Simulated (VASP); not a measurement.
# TiHSe2 in VASP: further runs

The runs below take TiHSe2 through single point, with PBE+D3(BJ).

All numbers are computed with VASP 6.6.1; they aren't measurements. Logs are shortened: lines on timing, memory, paths and dates and some standing lists are left out, and cuts for length are marked.

**1. The cell of the first run**

The cell holds a slab with vacuum, 4 atoms: a = 3.484 Å, b = 3.484 Å, c = 20.128 Å, α = 90.00°, β = 90.00°, γ = 120.00°.

**2. Single point, PBE+D3(BJ), collinear spin**

INCAR

```
ALGO = Normal ; DIPOL = 0.5 0.5 0.328
EDIFF = 1E-6 ; ENCUT = 400
GGA = PE ; GGA_COMPAT = F
IDIPOL = 3 ; ISIF = 2
ISMEAR = 0 ; ISPIN = 2
IVDW = 12 ; LASPH = T
LCHARG = F ; LDIPOL = T
LMAXMIX = 4 ; LORBIT = 11
LREAL = F ; LWAVE = F
MAGMOM = 0 0 0 1 ; NBANDS = 24
NELM = 200 ; NELMDL = -8
PREC = Accurate ; SIGMA = 0.1
```

KPOINTS

```
k-points
0
Gamma
  9 9 1
```

POSCAR

```
TiHSe2
1.0
    3.4841060086      0.0000000000      0.0000000000
   -1.7420530043      3.0173243129      0.0000000000
    0.0000000000      0.0000000000     20.1284963018
Ti Se H
1 2 1
Direct
    0.0000000000      0.0000000000      0.2764363551
    0.3333333333      0.6666666667      0.3541494702
    0.6666666667      0.3333333333      0.1987232399
    0.6666666667      0.3333333333      0.4818291519
```

Potentials or basis: VASP PAW PBE potentials, release 64 (Ti_sv, Se, H).

Command:

```console
$ cat potpaw_PBE.64/Ti_sv/POTCAR potpaw_PBE.64/Se/POTCAR potpaw_PBE.64/H/POTCAR > POTCAR
$ mpirun -np 1 vasp_std > vasp.out
```

OUTCAR:

```text
EDIFF = 1E-6
   ENCUT = 400
   GGA = PE
   ISIF = 2
   ISMEAR = 0
   ISPIN = 2
   IVDW = 12
   LASPH = T
   LORBIT = 11
   LREAL = F
   NELM = 200
   NELMDL = -8
   PREC = Accurate
 IVDW          = 12

 ion  position               nearest neighbor table
   1  0.000  0.000  0.276-   2 2.55   2 2.55   2 2.55   3 2.55   3 2.55   3 2.55
   2  0.333  0.667  0.354-   1 2.55   1 2.55   1 2.55
   3  0.667  0.333  0.199-   1 2.55   1 2.55   1 2.55
   4  0.667  0.333  0.482-

  LATTYP: Found a hexagonal cell.
 ALAT       =     3.4841060086
 C/A-ratio  =     5.7772341749

  Lattice vectors:

 A1 = (   3.4841060086,   0.0000000000,   0.0000000000)
 A2 = (  -1.7420530043,   3.0173243129,   0.0000000000)
 A3 = (   0.0000000000,   0.0000000000,  20.1284963018)

Analysis of symmetry for initial positions (statically):
=====================================================================
 Subroutine PRICEL returns:
 Original cell was already a primitive cell.

 Routine SETGRP: Setting up the symmetry group for a
 hexagonal supercell.

 Subroutine GETGRP returns: Found  6 space group operations
 (whereof  6 operations were pure point group operations)
 out of a pool of 24 trial point group operations.

The static configuration has the point symmetry C_3v.

Analysis of symmetry for dynamics (positions and initial velocities):
=====================================================================
 Subroutine PRICEL returns:
 Original cell was already a primitive cell.

 Routine SETGRP: Setting up the symmetry group for a
 hexagonal supercell.

 Subroutine GETGRP returns: Found  6 space group operations
 (whereof  6 operations were pure point group operations)
 out of a pool of 24 trial point group operations.

The dynamic configuration has the point symmetry C_3v.

Analysis of structural, dynamic, and magnetic symmetry:
=====================================================================
 Subroutine PRICEL returns:
 Original cell was already a primitive cell.

 Routine SETGRP: Setting up the symmetry group for a
 hexagonal supercell.

 Subroutine GETGRP returns: Found  6 space group operations
 (whereof  6 operations were pure point group operations)
 out of a pool of 24 trial point group operations.

The overall configuration has the point symmetry C_3v.

 Subroutine INISYM returns: Found  6 space group operations
 (whereof  6 operations are pure point group operations),
 and found     1 'primitive' translations

----------------------------------------------------------------------------------------

                                     Primitive cell

  volume of cell :     211.6044

  direct lattice vectors                    reciprocal lattice vectors
     3.484106009  0.000000000  0.000000000     0.287017673  0.165709731  0.000000000
    -1.742053004  3.017324313  0.000000000     0.000000000  0.331419462  0.000000000
     0.000000000  0.000000000 20.128496302     0.000000000  0.000000000  0.049680810

  length of vectors
     3.484106009  3.484106009 20.128496302     0.331419462  0.331419462  0.049680810

  position of ions in fractional coordinates (direct lattice)
     0.000000000  0.000000000  0.276436355
     0.333333333  0.666666667  0.354149470
     0.666666667  0.333333333  0.198723240
     0.666666667  0.333333333  0.481829152

  ion indices of the primitive-cell ions
   primitive index   ion index
                 1           1
                 2           2
                 3           3
                 4           4

----------------------------------------------------------------------------------------

 KPOINTS: k-points

Automatic generation of k-mesh.
 Grid dimensions read from file:
 generate k-points for:    9    9    1

 Generating k-lattice:

  Cartesian coordinates                     Fractional coordinates (reciprocal lattice)
     0.031890853  0.018412192  0.000000000     0.111111111 -0.000000000  0.000000000
     0.000000000  0.036824385  0.000000000     0.000000000  0.111111111  0.000000000
     0.000000000  0.000000000  0.049680810     0.000000000  0.000000000  1.000000000

  Length of vectors
     0.036824385  0.036824385  0.049680810

  Shift w.r.t. Gamma in fractional coordinates (k-lattice)
     0.000000000  0.000000000  0.000000000

 Subroutine IBZKPT returns following result:
 ===========================================

 Found     12 irreducible k-points:

 Following reciprocal coordinates:
            Coordinates               Weight
  0.000000  0.000000  0.000000      1.000000
  0.111111  0.000000  0.000000      6.000000
  0.222222  0.000000  0.000000      6.000000
  0.333333  0.000000  0.000000      6.000000
  0.444444  0.000000  0.000000      6.000000
  0.111111  0.111111  0.000000      6.000000
  0.222222  0.111111  0.000000     12.000000
  0.333333  0.111111  0.000000     12.000000
  0.444444  0.111111  0.000000      6.000000
  0.222222  0.222222  0.000000      6.000000
  0.333333  0.222222  0.000000     12.000000
  0.333333  0.333333  0.000000      2.000000
   k-points           NKPTS =     12   k-points in BZ     NKDIM =     12   number of bands    NBANDS=     24
   number of dos      NEDOS =    301   number of ions     NIONS =      4
   total plane-waves  NPLWV =  80640
   dimension x,y,z NGX =    24 NGY =   24 NGZ =  140
   dimension x,y,z NGXF=    48 NGYF=   48 NGZF=  280
   ions per type =               1   2   1
   NGX,Y,Z   is equivalent  to a cutoff of  11.45, 11.45, 11.56 a.u.
   NGXF,Y,Z  is equivalent  to a cutoff of  22.90, 22.90, 23.13 a.u.
 SYSTEM =  unknown system
   PREC   = accura    normal or accurate (medium, high low for compatibility)
   ISTART =      0    job   : 0-new  1-cont  2-samecut
   ICHARG =      2    charge: 1-file 2-atom 10-const
   ISPIN  =      2    spin polarized calculation?
   LNONCOLLINEAR =      F non collinear calculations
   LSORBIT =      F    spin-orbit coupling
   LASPH  =      T    aspherical Exc in radial PAW
   ENCUT  =  400.0 eV  29.40 Ry    5.42 a.u.   5.68  5.68 32.82*2*pi/ulx,y,z
   NELM   =    200;   NELMIN=  2; NELMDL= -8     # of ELM steps
   EDIFF  = 0.1E-05   stopping-criterion for ELM
   LREAL  =      F    real-space projection
   EDIFFG = 0.1E-04   stopping-criterion for IOM
   NSW    =      0    number of steps for IOM
   IBRION =     -1    ionic relax: 0-MD 1-quasi-New 2-CG
   NFREE  =      0    steps in history (QN), initial steepest desc. (CG)
   ISIF   =      2    stress and relaxation
   ISYM   =      2    0-nonsym 1-usesym 2-fastsym
   POTIM  = 0.5000    time-step for ionic-motion
   TEBEG  =    0.0;   TEEND  =   0.0 temperature during run
   PSTRESS=    0.0 pullay stress
   NELECT =      25.0000    total number of electrons
   NUPDOWN=      -1.0000    fix difference up-down
   EMIN   =  10.00;   EMAX   =-10.00  energy-range for DOS
   EFERMI =   0.00;   METHOD = LEGACY
   ISMEAR =     0;   SIGMA  =   0.10  broadening in eV -4-tet -1-fermi 0-gaus
   EFERMI_NEDOS =   21; number of points for ismear=-14 and -15
   IALGO  =     38    algorithm
   IMIX   =      4    mixing-type and parameters
     AMIX     =   0.40;   BMIX     =  1.00
     AMIX_MAG =   1.60;   BMIX_MAG =  1.00
  volume/ion in A,a.u.               =      52.90       356.99
  Fermi-wavevector in a.u.,A,eV,Ry     =   0.803304  1.518024  8.779803  0.645297
  Thomas-Fermi vector in A             =   1.911146
   LORBIT       =     11    0 simple, 1 ext, 2 COOP (PROOUT), +10 PAW based schemes
   GGA     = PE    functional components
   LHFCALC =     F    Hartree Fock is set to
   AEXX    =    0.0000 exact exchange contribution
   IVDW    =    12    specifies the selected vdW correction
   LEPSILON=     F    determine dielectric tensor
   LRPA    =     F    only Hartree local field effects (RPA)
 spin polarized calculation
 Gauss-broadening in eV      SIGMA  =   0.10
  energy-cutoff  :      400.00
  volume of cell :      211.60
 maximum number of plane-waves:      3868
 NGX is ok and might be reduce to    24
   NGX = 11   NGY = 11   NGZ = 65

 dipolmoment           0.000000      0.000000     -0.000095 electrons x Angstroem

 number of electron      24.9999995 magnetization       0.9948053

 dipolmoment           0.000000      0.000000      0.000336 electrons x Angstroem

 Free energy of the ion-electron system (eV)
  ---------------------------------------------------
  ext. energy  EPLUGINS =         0.00000000
  ---------------------------------------------------
  free energy    TOTEN  =       -19.30823405 eV

  energy without entropy =      -19.30195291  energy(sigma->0) =      -19.30509348

 E-fermi :  -2.1525     XC(G=0):  -3.9245

 val. band max:       -2.2387853273   @ k =   0.1111   0.0000   0.0000
 cond. band min:      -2.1455961996   @ k =   0.4444   0.0000   0.0000
 fundamental gap:      0.0931891277
 Fermi energy:        -2.1525073369

 spin component 1

 k-point     1 :       0.0000    0.0000    0.0000
  band No.  band energies     occupation
      1     -59.6530      1.00000
      2     -35.8918      1.00000
      3     -35.8687      1.00000
      4     -35.8687      1.00000
      5     -15.8338      1.00000
      6     -14.9273      1.00000
[... 16 lines left out ...]
     23       4.5164      0.00000
     24       5.7582      0.00000

 k-point     2 :       0.1111    0.0000    0.0000
  band No.  band energies     occupation
      1     -59.6520      1.00000
      2     -35.8892      1.00000
      3     -35.8806      1.00000
      4     -35.8714      1.00000
      5     -15.6982      1.00000
      6     -14.8598      1.00000
[... 16 lines left out ...]
     23       4.9785      0.00000
     24       6.0074      0.00000
[... 241 lines left out ...]
     23       6.6284      0.00000
     24       6.9508      0.00000

 k-point    12 :       0.3333    0.3333    0.0000
  band No.  band energies     occupation
      1     -59.6425      1.00000
      2     -35.9386      1.00000
      3     -35.9385      1.00000
      4     -35.8669      1.00000
      5     -14.1925      1.00000
      6     -14.1691      1.00000
[... 16 lines left out ...]
     23       6.3242      0.00000
     24       7.5071      0.00000
 Fermi energy:        -2.1525073369

 spin component 2

 k-point     1 :       0.0000    0.0000    0.0000
  band No.  band energies     occupation
      1     -59.6351      1.00000
      2     -35.8742      1.00000
      3     -35.8503      1.00000
      4     -35.8503      1.00000
      5     -15.8268      1.00000
      6     -14.9220      1.00000
[... 16 lines left out ...]
     23       4.7275      0.00000
     24       6.2450      0.00000

 k-point     2 :       0.1111    0.0000    0.0000
  band No.  band energies     occupation
      1     -59.6340      1.00000
      2     -35.8717      1.00000
      3     -35.8622      1.00000
      4     -35.8530      1.00000
      5     -15.6912      1.00000
      6     -14.8544      1.00000
[... 16 lines left out ...]
     23       5.1741      0.00000
     24       6.5510      0.00000
[... 241 lines left out ...]
     23       6.9897      0.00000
     24       7.3153      0.00000

 k-point    12 :       0.3333    0.3333    0.0000
  band No.  band energies     occupation
      1     -59.6245      1.00000
      2     -35.9200      1.00000
      3     -35.9200      1.00000
      4     -35.8493      1.00000
      5     -14.1865      1.00000
      6     -14.1624      1.00000
[... 16 lines left out ...]
     23       7.1907      0.00000
     24       8.0852      0.00000

------------------------ aborting loop because EDIFF is reached ----------------------------------------

 vacuum level on the upper side and lower side of the slab       (xc-potential included)        -0.145        -0.152

 Edisp (eV)   -0.99193

 E8    (eV) :    -0.4449

  FORCE on cell =-STRESS in cart. coord.  units (eV):
  Direction    XX          YY          ZZ          XY          YZ          ZX
  --------------------------------------------------------------------------------------
  -------------------------------------------------------------------------------------
  Total      -0.06104    -0.06104    -0.36420     0.00000     0.00000     0.00000
  in kB      -0.46217    -0.46217    -2.75756     0.00000     0.00000     0.00000
  external pressure =       -1.23 kB  Pullay stress =        0.00 kB

 VOLUME and BASIS-vectors are now :
 -----------------------------------------------------------------------------
  energy-cutoff  :      400.00
  volume of cell :      211.60
      direct lattice vectors                 reciprocal lattice vectors
     3.484106009  0.000000000  0.000000000     0.287017673  0.165709731  0.000000000
    -1.742053004  3.017324313  0.000000000     0.000000000  0.331419462  0.000000000
     0.000000000  0.000000000 20.128496302     0.000000000  0.000000000  0.049680810

 POSITION                                       TOTAL-FORCE (eV/Angst)
 -----------------------------------------------------------------------------------
      0.00000      0.00000      5.56425         0.000000     -0.000000      0.023118
     -0.00000      2.01155      7.12850         0.000000      0.000000      0.045598
      1.74205      1.00577      4.00000        -0.000000      0.000000      0.000603
      1.74205      1.00577      9.69850         0.000000     -0.000000     -0.069318
 -----------------------------------------------------------------------------------
    total drift:                               -0.000000     -0.000000     -0.000017

  FREE ENERGIE OF THE ION-ELECTRON SYSTEM (eV)
  ---------------------------------------------------
  free  energy   TOTEN  =       -20.3001617608 eV

  energy  without entropy=      -20.2938806155  energy(sigma->0) =      -20.29702119

 vacuum level on the upper side and lower side of the slab         3.084         3.079

 total charge

# of ion       s       p       d       tot
------------------------------------------
    1        2.180   6.166   1.834  10.181
    2        1.474   2.358   0.035   3.867
    3        1.473   2.362   0.034   3.869
    4        0.380   0.000   0.000   0.380
--------------------------------------------------
tot          5.508  10.886   1.903  18.297

 magnetization (x)

# of ion       s       p       d       tot
------------------------------------------
    1        0.000   0.001   0.018   0.020
    2        0.003   0.001   0.001   0.006
    3        0.000   0.005   0.000   0.006
    4        0.375   0.000   0.000   0.375
--------------------------------------------------
tot          0.379   0.008   0.020   0.406
```

Run time: 5.8 min. Hardware: 1 thread of Intel Xeon 8259CL, shared host; peak memory 0.37 GiB.

Results:

```yaml
Free_energy: -20.3002 eV
Largest_force: 0.069 eV/Å
Band_gap_on_the_k_mesh: zero (filled and empty bands overlap)
Net_moment: 0.99 μB per cell
Site_moments: Ti +0.02; Se +0.01; H +0.38 μB
Valence_electrons_inside_the_program's_atomic_spheres: Ti 10.18; Se 3.87; H 0.38
Dispersion_energy_per_atom: -0.248 eV
```

Forces in eV/Å, atoms in the order of the input:
```
Ti   0.000  0.000  0.023
Se   0.000  0.000  0.046
Se   0.000  0.000  0.001
H    0.000  0.000 -0.069
```

**3. Single point, PBE+D3(BJ), collinear spin**

INCAR

```
SYSTEM = TiHSe2
PREC = Accurate ; ENCUT = 400
EDIFF = 1E-6 ; ISMEAR = 0
SIGMA = 0.1 ; LREAL = .False.
LASPH = .True. ; NELM = 200
ALGO = Normal ; ISIF = 2
LWAVE = .False. ; LCHARG = .False.
ISPIN = 2 ; MAGMOM = 0 0 0 1
LORBIT = 11 ; LMAXMIX = 4
LDIPOL = .True. ; IDIPOL = 3
DIPOL = 0.5 0.5 0.298 ; GGA = PE
IVDW = 12 ; NBANDS = 24
GGA_COMPAT = .False. ; NELMDL = -8
```

KPOINTS

```
regular mesh
0
Gamma
  9 9 1
  0 0 0
```

POSCAR: that of step 2 with these lines changed.

```diff
@@ -11,2 +11,2 @@
     0.6666666667      0.3333333333      0.1987232399
-    0.6666666667      0.3333333333      0.4818291519
+    1.0000000000      0.0000000000      0.3635888241
```

Potentials or basis: VASP PAW PBE potentials, release 64 (Ti_sv, Se, H).

Command:

```console
$ cat potpaw_PBE.64/Ti_sv/POTCAR potpaw_PBE.64/Se/POTCAR potpaw_PBE.64/H/POTCAR > POTCAR
$ mpirun -np 1 vasp_std > vasp.out
```

It took 6.5 min on 1 thread of Intel Xeon 8259CL, shared host; peak memory 0.37 GiB.

The run converged. Its results:

```yaml
Free_energy: -21.3334 eV
Largest_force: 1.100 eV/Å
Net_moment: 0.00 μB per cell
Valence_electrons_inside_the_program's_atomic_spheres: Ti 10.31; Se 3.88, 3.87; H 0.51
Dispersion_energy_per_atom: -0.257 eV
```

Forces in eV/Å, atoms in the order of the input:
```
Ti   0.000  0.000 -1.100
Se   0.000  0.000  1.026
Se   0.000  0.000 -0.149
H    0.000  0.000  0.223
```

Levels at points of the mesh, in eV from the Fermi level:
Spin up:
```tsv
k point	band 10	band 11	band 12	band 13	band 14	band 15
(0.00, 0.00, 0.00)	-1.95	-1.35	0.15	0.15	0.67	0.67
```
Spin down:
```csv
k point,band 9,band 10,band 11,band 12,band 13,band 14,band 15,band 16
"(0.00, 0.00, 0.00)",-2.36,-1.95,-1.35,0.15,0.15,0.67,0.67,2.47
```

**4. Single point, PBE+D3(BJ), collinear spin**

INCAR

```
SYSTEM = TiHSe2
PREC = Accurate ; ENCUT = 400
EDIFF = 1E-6 ; ISMEAR = 0
SIGMA = 0.1 ; LREAL = .FALSE.
LASPH = .TRUE. ; NELM = 200
ALGO = Normal ; ISIF = 2
LWAVE = .FALSE. ; LCHARG = .FALSE.
ISPIN = 2 ; MAGMOM = 0 0 0 1
LORBIT = 11 ; LMAXMIX = 4
LDIPOL = .TRUE. ; IDIPOL = 3
DIPOL = 0.5 0.5 0.311 ; GGA = PE
IVDW = 12 ; NBANDS = 24
GGA_COMPAT = .FALSE. ; NELMDL = -8
```

KPOINTS

```
Automatic mesh
0
G
  9 9 1
  0 0 0
```

POSCAR: that of step 3 with these lines changed.

```diff
@@ -11,2 +11,2 @@
     0.6666666667      0.3333333333      0.1987232399
-    1.0000000000      0.0000000000      0.3635888241
+    1.0000000000      0.0000000000      0.4127728260
```

Command:

```console
$ cat potpaw_PBE.64/Ti_sv/POTCAR potpaw_PBE.64/Se/POTCAR potpaw_PBE.64/H/POTCAR > POTCAR
$ mpirun -np 1 vasp_std > vasp.out
```

Wall time 4.6 min (1 thread of Intel Xeon 8259CL, shared host); peak memory 0.37 GiB.

The run converged. Its results:

| Quantity | Value |
| --- | --- |
| Free energy | -20.3505 eV |
| Largest force | 0.653 eV/Å |
| Net moment | 0.67 μB per cell |
| Site moments | Ti +0.09; Se +0.06, +0.01; H +0.21 μB |
| Valence electrons inside the program's atomic spheres | Ti 10.20; Se 3.86, 3.87; H 0.39 |
| Dispersion energy per atom | -0.262 eV |

Forces in eV/Å, atoms in the order of the input:
```
Ti   0.000  0.000 -0.398
Se   0.000  0.000  0.653
Se   0.000  0.000  0.116
H    0.000  0.000 -0.370
```

Levels at points of the mesh, in eV from the Fermi level:
Spin up:
| k point | band 9 | band 10 | band 11 | band 12 | band 13 | band 14 | band 15 | band 16 | band 17 | band 18 |
| --- | --- | --- | --- | --- | --- | --- | --- | --- | --- | --- |
| (0.00, 0.00, 0.00) | -2.45 | -2.45 | 0.15 | 0.15 | 0.25 | 0.30 | 0.30 | 0.99 | 3.24 | 3.24 |
Spin down:
| k point | band 8 | band 9 | band 10 | band 11 | band 12 | band 13 | band 14 | band 15 | band 16 | band 17 |
| --- | --- | --- | --- | --- | --- | --- | --- | --- | --- | --- |
| (0.00, 0.00, 0.00) | -2.53 | -2.35 | -2.35 | 0.19 | 0.19 | 0.35 | 0.35 | 0.46 | 1.99 | 3.32 |

(Continued in part 2 of 2.)
